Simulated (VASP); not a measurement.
A run of VASP 6.6.1 is set up as follows.

File INCAR:

```
ALGO = Normal
EDIFF = 1E-6
ENCUT = 500
GGA_COMPAT = False
ISIF = 2
ISMEAR = -1
LASPH = True
LCHARG = True
LELF = True
LREAL = False
LVHAR = True
LWAVE = False
NBANDS = 17
NELM = 120
PREC = Accurate
SIGMA = 0.05
```

Contents of KPOINTS:

```
k-points
0
Gamma
  17 17 13
```

The input POSCAR:

```
B2Ru
1.0
    2.9833233745      0.0000000000      0.0000000000
   -1.4916616873      2.5836338300      0.0000000000
    0.0000000000      0.0000000000      3.2163419887
Ru B
1 2
Direct
    0.0000000000      0.0000000000      0.0000000000
    0.3333333333      0.6666666667      0.5000000000
    0.6666666667      0.3333333333      0.5000000000
```

Potentials or basis: VASP PAW LDA potentials, release 64 (Ru_pv, B).

The run is started by

```bash
$ cat potpaw_LDA.64/Ru_pv/POTCAR potpaw_LDA.64/B/POTCAR > POTCAR
$ mpirun -np 1 vasp_std > vasp.out
```

Problem. Predict the band gap on the k mesh.

Solution. Zero (bands 10 and 11 overlap by 3.25 eV).

Problem. Estimate the pressure.

Solution. 0.8 GPa.

Stress tensor (GPa, compression positive):
```
0.74 0.00 0.00
0.00 0.74 0.00
0.00 0.00 0.88
```

Timing: the LDA single point behind this (3 atoms in its input) took 45 s on one MPI rank of Intel Xeon (Emerald Rapids). The host was shared with other jobs.
